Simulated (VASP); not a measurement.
Here is a VASP 6.6.1 calculation.

Contents of INCAR:

```
SYSTEM = Nb
PREC = Accurate ; ENCUT = 520
EDIFF = 1E-7 ; ISMEAR = 0
SIGMA = 0.15 ; LREAL = .False.
LASPH = .True. ; NELM = 150
ALGO = Normal ; ISIF = 2
LWAVE = .False. ; LCHARG = .False.
LNONCOLLINEAR = .True. ; MAGMOM = 0.5 0 0
LORBIT = 11 ; LMAXMIX = 4
GGA = B5 ; ALDAX = 1.0
AGGAX = 1.0 ; AGGAC = 1.0
ALDAC = 0.0 ; IVDW = 13
VDW_S6 = 1.0 ; VDW_S8 = 2.34076671
VDW_A1 = 0.44488865 ; VDW_A2 = 4.0933009
NBANDS = 24
```

Contents of KPOINTS:

```
regular mesh
0
Gamma
  8 8 8
  0 0 0
```

File POSCAR:

```
Nb
1.0
   -0.0601360000      2.1037490000      2.0778320000
    2.1432160000     -0.0445140000      2.0622110000
    2.1185720000      2.0634840000     -0.0198700000
Nb
1
Direct
    0.0000000000      0.0000000000      0.0000000000
```

Potentials or basis: VASP PAW PBE potentials, release 64 (Nb_sv).

Command:

```console
$ cat potpaw_PBE.64/Nb_sv/POTCAR > POTCAR
$ mpirun -np 1 vasp_ncl > vasp.out
```

(1) Estimate the net moment.

(2) What does it give for the pressure?

Answers

(1) 0.00 μB per cell.

(2) -1.3 GPa.

Caveat: the cell differs from its parent crystal (the cell strained at random); the stress differs along the axes, from -6 to 4 GPa; the PAW data sets were made with another functional, which shifts forces and pressure a little.

Run time: the BLYP+D4 single point behind this took 2.2 min (wall time) on one MPI rank of Intel Xeon 6975P-C (Granite Rapids). The host was shared with other jobs.
